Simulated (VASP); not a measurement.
# Se (P6_3/mmc) in VASP: a series of runs

The runs below take Se through relaxation of cell and atoms, with PBE.

All numbers are computed with VASP 6.6.1; they aren't measurements. Logs are shortened: lines on timing, memory, paths and dates and some standing lists are left out, and cuts for length are marked.

### Step 1. The cell of the first run

The structure is hexagonal, space group P6_3/mmc (No. 194). The conventional cell has a = 2.976 Å, b = 2.976 Å, c = 4.821 Å, α = 90.00°, β = 90.00°, γ = 120.00°. Se (site symmetry -6m2) has 12 Se at 2.96 to 2.98 Å within 3.9 Å.

This isn't the form of Se at room conditions, which is trigonal, of chains.

### Step 2. Relaxation of cell and atoms, PBE, target pressure 8.6 GPa, at which the enthalpy is minimised

Contents of INCAR:

```
PREC     = Accurate       # precision mode
ENCUT    = 600            # plane-wave cutoff, eV
EDIFF    = 1E-6           # SCF threshold, eV
ISMEAR   = -1             # smearing method
SIGMA    = 0.05           # smearing width, eV
LREAL    = F              # projectors in reciprocal space
LASPH    = T              # aspherical terms in the spheres
NELM     = 100            # most SCF steps
ALGO     = Normal         # electronic algorithm
ISIF     = 3              # what is computed and relaxed
LWAVE    = F              # write WAVECAR
LCHARG   = F              # write CHGCAR
GGA      = PE             # functional
IBRION   = 2              # ionic algorithm
NSW      = 60             # ionic steps
EDIFFG   = -0.005         # ionic threshold
PSTRESS  = 86.0
```

Contents of KPOINTS:

```
regular mesh
0
Gamma
  15 15 8
```

Contents of POSCAR:

```
Se
1.0
    2.9758294170      0.0000000000      0.0000000000
   -1.4879147085      2.5771438725      0.0000000000
    0.0000000000      0.0000000000      4.8208436556
Se
2
Direct
    0.3333333333      0.6666666667      0.2500000000
    0.6666666667      0.3333333333      0.7500000000
```

Potentials or basis: VASP PAW PBE potentials, release 64 (Se).

On the command line:

```
$ cat potpaw_PBE.64/Se/POTCAR > POTCAR
$ mpirun -np 1 vasp_std > vasp.out
```

OUTCAR:

```text
PREC = Accurate
   ENCUT = 600
   EDIFF = 1E-6
   ISMEAR = -1
   LREAL = F
   LASPH = T
   NELM = 100
   ISIF = 3
   GGA = PE
   IBRION = 2
   NSW = 60
   EDIFFG = -0.005
   PSTRESS = 86.0

 ion  position               nearest neighbor table
   1  0.333  0.667  0.250-
   2  0.667  0.333  0.750-

  LATTYP: Found a hexagonal cell.
 ALAT       =     2.9758294170
 C/A-ratio  =     1.6200000000

  Lattice vectors:

 A1 = (   2.9758294170,   0.0000000000,   0.0000000000)
 A2 = (  -1.4879147085,   2.5771438725,   0.0000000000)
 A3 = (   0.0000000000,   0.0000000000,   4.8208436556)

Analysis of symmetry for initial positions (statically):
=====================================================================
 Subroutine PRICEL returns:
 Original cell was already a primitive cell.

 Routine SETGRP: Setting up the symmetry group for a
 hexagonal supercell.

 Subroutine GETGRP returns: Found 24 space group operations
 (whereof 12 operations were pure point group operations)
 out of a pool of 24 trial point group operations.

The static configuration has the point symmetry D_3d.
 The point group associated with its full space group is D_6h.

Analysis of symmetry for dynamics (positions and initial velocities):
=====================================================================
 Subroutine PRICEL returns:
 Original cell was already a primitive cell.

 Routine SETGRP: Setting up the symmetry group for a
 hexagonal supercell.

 Subroutine GETGRP returns: Found 24 space group operations
 (whereof 12 operations were pure point group operations)
 out of a pool of 24 trial point group operations.

The dynamic configuration has the point symmetry D_3d.
 The point group associated with its full space group is D_6h.

 Subroutine INISYM returns: Found 24 space group operations
 (whereof 12 operations are pure point group operations),
 and found     1 'primitive' translations

----------------------------------------------------------------------------------------

                                     Primitive cell

  volume of cell :      36.9717

  direct lattice vectors                    reciprocal lattice vectors
     2.975829417  0.000000000  0.000000000     0.336040767  0.194013227  0.000000000
[... 109 lines left out ...]
  Thomas-Fermi vector in A             =   2.261743
   LORBIT       =      0    0 simple, 1 ext, 2 COOP (PROOUT), +10 PAW based schemes
   GGA     = PE    functional components
   LHFCALC =     F    Hartree Fock is set to
   AEXX    =    0.0000 exact exchange contribution
   IVDW    =     0    specifies the selected vdW correction
   LEPSILON=     F    determine dielectric tensor
   LRPA    =     F    only Hartree local field effects (RPA)
 conjugate gradient relaxation of ions
 non-spin polarized calculation
  energy-cutoff  :      600.00
  volume of cell :       36.97
 maximum number of plane-waves:      1272
 NGX is ok and might be reduce to    24

--------------------------------------- Ionic step        1  -------------------------------------------

 number of electron      11.9999999 magnetization

 Free energy of the ion-electron system (eV)
  ---------------------------------------------------
  ext. energy  EPLUGINS =         0.00000000
  ---------------------------------------------------
  free energy    TOTEN  =        -5.48756361 eV

  energy without entropy =       -5.47530818  energy(sigma->0) =       -5.48143590

------------------------ aborting loop because EDIFF is reached ----------------------------------------

  FORCE on cell =-STRESS in cart. coord.  units (eV):
  Direction    XX          YY          ZZ          XY          YZ          ZX
  --------------------------------------------------------------------------------------
  -------------------------------------------------------------------------------------
  Total        2.5903874      2.5903874      0.8699550      0.0000000     -0.0000000      0.0000000
  in kB      112.2549629    112.2549629     37.6996778      0.0000000     -0.0000000      0.0000000
  external PRESSURE =       1.4032012 kB  Pullay stress =      86.0000000 kB
[... 97 lines left out ...]
  energy  without entropy=       -5.7239226906  energy(sigma->0) =       -5.72850679

  enthalpy is  TOTEN    =        -3.7471595086 eV   P V=        1.9859313849

[... ionic steps 4 to 16 ...]

--------------------------------------- Ionic step       17  -------------------------------------------

 number of electron      11.9999997 magnetization

------------------------ aborting loop because EDIFF is reached ----------------------------------------
[... 71 lines left out ...]
--------------------------------------- Ionic step       19  -------------------------------------------

 number of electron      11.9999997 magnetization

 Free energy of the ion-electron system (eV)
  ---------------------------------------------------
  ext. energy  EPLUGINS =         0.00000000
  ---------------------------------------------------
  free energy    TOTEN  =        -6.16861486 eV

  energy without entropy =       -6.16046998  energy(sigma->0) =       -6.16454242

 E-fermi :   6.0966     XC(G=0): -10.6002

 val. band max:        6.0612535141   @ k =   0.3333   0.1333   0.2500
 cond. band min:       6.1000047764   @ k =   0.4000   0.1333   0.2500
 fundamental gap:      0.0387512623
 Fermi energy:         6.0966085633

 k-point     1 :       0.0000    0.0000    0.0000
  band No.  band energies     occupation
      1     -10.8327      2.00000
      2      -4.0532      2.00000
      3       0.2792      2.00000
      4       3.9935      2.00000
      5       3.9935      2.00000
      6       7.2352      0.00000
      7       7.2352      0.00000
      8      10.1179      0.00000
      9      10.2193      0.00000
     10      13.9216      0.00000
[... 287 lines left out ...]
 k-point    24 :       0.4000    0.2000    0.0000
  band No.  band energies     occupation
      1      -8.1031      2.00000
      2      -6.8325      2.00000
      3      -0.0687      2.00000
      4       3.2032      2.00000
      5       3.3700      2.00000
      6       4.7779      2.00000
      7       4.8182      2.00000
      8       7.5839      0.00000
      9      11.9177      0.00000
     10      12.9398      0.00000

 [... further k-points ...]

------------------------ aborting loop because EDIFF is reached ----------------------------------------

  FORCE on cell =-STRESS in cart. coord.  units (eV):
  Direction    XX          YY          ZZ          XY          YZ          ZX
  --------------------------------------------------------------------------------------
  -------------------------------------------------------------------------------------
  Total        2.1199721      2.1199721      2.1237712      0.0000000     -0.0000000      0.0000000
  in kB       85.7843773     85.7843773     85.9381062      0.0000000     -0.0000000      0.0000000
  external PRESSURE =      -0.1643797 kB  Pullay stress =      86.0000000 kB
[... 21 lines left out ...]
  energy  without entropy=       -6.1604699816  energy(sigma->0) =       -6.16454242

  enthalpy is  TOTEN    =        -4.0433141428 eV   P V=        2.1253007197

 reached required accuracy - stopping structural energy minimisation
```

CONTCAR:

```text
Se
   1.00000000000000
     3.4586995339212350    0.0000000000000001    0.0000000000000001
    -1.7293497669606175    2.9953216605923387   -0.0000000000000001
     0.0000000000000000   -0.0000000000000001    3.8218727052734862
  Se
     2
Direct
     0.3333333332999970    0.6666666667000030    0.2500000000000000
     0.6666666667000030    0.3333333332999970    0.7500000000000000

  0.00000000E+00  0.00000000E+00  0.00000000E+00
  0.00000000E+00  0.00000000E+00  0.00000000E+00
```

Wall time 4 min (1 thread of Intel Xeon Platinum 8259CL at 2.50GHz (Skylake/Cascade Lake), shared host); peak memory 0.21 GiB.

Results:

```yaml
Free_energy: -6.1686 eV
Relaxed_volume: 19.80 Å³/atom
Relaxed_cell: a = 3.459 Å, b = 3.459 Å, c = 3.822 Å, α = 90.00°, β = 90.00°, γ = 120.00°
Space_group_after_relaxing_to_0.1_Å: P6_3/mmc (No. 194)
Energy_change_on_relaxing_the_run_minimises_the_enthalpy: -340.5 meV/atom
Ionic_steps: 19
Pressure_after_relaxing: 8.6 GPa
Band_gap_on_the_k_mesh: zero (bands 6 and 7 overlap by 2.98 eV)
```

The path:
| step | energy change (eV) | largest force (eV/Å) | pressure (GPa) | volume (Å³) |
| --- | --- | --- | --- | --- |
| 1 | 0.0000 | 0.0000 | 8.74 | 36.97 |
| 2 | -0.0570 | 0.0000 | 8.49 | 37.04 |
| 3 | -0.2455 | 0.0000 | 9.51 | 37.00 |
| 4 | -0.3424 | 0.0000 | 21.47 | 35.93 |
| 5 | -0.4203 | 0.0000 | 15.85 | 36.44 |
| 6 | -0.4081 | 0.0000 | 18.20 | 36.23 |
| 7 | -0.4340 | 0.0000 | 17.75 | 36.49 |
| 8 | -0.4952 | 0.0000 | 16.40 | 37.24 |
| 9 | -0.5138 | 0.0000 | 15.85 | 37.56 |
| 10 | -0.5477 | 0.0000 | 14.60 | 37.88 |
| 11 | -0.6315 | 0.0000 | 11.13 | 38.82 |
| 12 | -0.7269 | 0.0000 | 5.30 | 40.75 |
| 13 | -0.6830 | 0.0000 | 8.49 | 39.63 |
| 14 | -0.6808 | 0.0000 | 8.62 | 39.59 |
| 15 | -0.6807 | 0.0000 | 8.62 | 39.59 |
| 16 | -0.6806 | 0.0000 | 8.61 | 39.59 |
| 17 | -0.6802 | 0.0000 | 8.63 | 39.58 |
| 18 | -0.6804 | 0.0000 | 8.63 | 39.58 |
| 19 | -0.6811 | 0.0000 | 8.58 | 39.59 |

Final structure:
```
Se
1.0
     3.45870    0.00000    0.00000
    -1.72935    2.99532    0.00000
     0.00000    0.00000    3.82187
Se
2
Direct
  0.33333 0.66667 0.25000
  0.66667 0.33333 0.75000
```

Caveat: the cell is relaxed towards a set pressure, so the run minimises the enthalpy, not the energy; a cell axis changed by over 15 % at a fixed basis, so the end point is rough.

### Step 3. Relaxation of cell and atoms, PBE, target pressure 8.6 GPa, at which the enthalpy is minimised

This run uses another cell than the first one, of 19.79 Å³/atom.

Contents of INCAR:

```
ALGO = Normal ; EDIFF = 1E-6
EDIFFG = -0.005 ; ENCUT = 600
GGA = PE ; IBRION = 2
ISIF = 3 ; ISMEAR = -1
LASPH = True ; LCHARG = False
LREAL = False ; LWAVE = False
NELM = 80 ; NSW = 32
PREC = Accurate ; PSTRESS = 86.0
SIGMA = 0.05
```

Contents of KPOINTS:

```
k-points
0
Gamma
  15 15 8
```

Contents of POSCAR:

```
Se
1.0
    3.4581400462      0.0000000000      0.0000000000
   -1.7290700231      2.9948371298      0.0000000000
    0.0000000000      0.0000000000      3.8208328397
Se
2
Direct
    0.3333333333      0.6666666667      0.2500000000
    0.6666666667      0.3333333333      0.7500000000
```

Potentials or basis: VASP PAW PBE potentials, release 64 (Se).

On the command line:

```
$ cat potpaw_PBE.64/Se/POTCAR > POTCAR
$ mpirun -np 1 vasp_std > vasp.out
```

It took 53 s on 1 thread of Intel Xeon Platinum 8259CL at 2.50GHz (Skylake/Cascade Lake), shared host; peak memory 0.2 GiB.

It converged, with:

| Item | Value |
| --- | --- |
| Free energy | -6.1689 eV |
| Relaxed volume | 19.80 Å³/atom |
| Relaxed cell | a = 3.459 Å, b = 3.459 Å, c = 3.822 Å, α = 90.00°, β = 90.00°, γ = 120.00° |
| Space group after relaxing (to 0.1 Å) | P6_3/mmc (No. 194) |
| Energy change on relaxing (the run minimises the enthalpy) | -0.6 meV/atom |
| Ionic steps | 3 |
| Pressure after relaxing | 8.6 GPa |
| Band gap on the k mesh | zero (bands 6 and 7 overlap by 2.98 eV) |

Step by step:
```tsv
step	energy change (eV)	largest force (eV/Å)	pressure (GPa)	volume (Å³)
1	0.0000	0.0000	8.66	39.57
2	-0.0022	0.0000	8.55	39.61
3	-0.0011	0.0000	8.60	39.59
```

Final structure:
```
Se
1.0
     3.45859    0.00000    0.00000
    -1.72929    2.99523    0.00000
     0.00000    0.00000    3.82183
Se
2
Direct
  0.33333 0.66667 0.25000
  0.66667 0.33333 0.75000
```

Levels at points of the mesh, in eV from the Fermi level:
| k point | band 3 | band 4 | band 5 | band 6 | band 7 | band 8 | band 9 | band 10 |
| --- | --- | --- | --- | --- | --- | --- | --- | --- |
| (0.00, 0.00, 0.00) | -5.82 | -2.10 | -2.10 | 1.14 | 1.14 | 4.02 | 4.12 | 7.83 |
| (0.00, 0.00, 0.50) | -0.61 | -0.61 | -0.40 | -0.40 | -0.40 | -0.40 | 8.34 | 8.34 |

Caveat: the cell is relaxed towards a set pressure, so the run minimises the enthalpy, not the energy.

The gap in the log of VASP goes by the Fermi energy; the results here count the filled bands.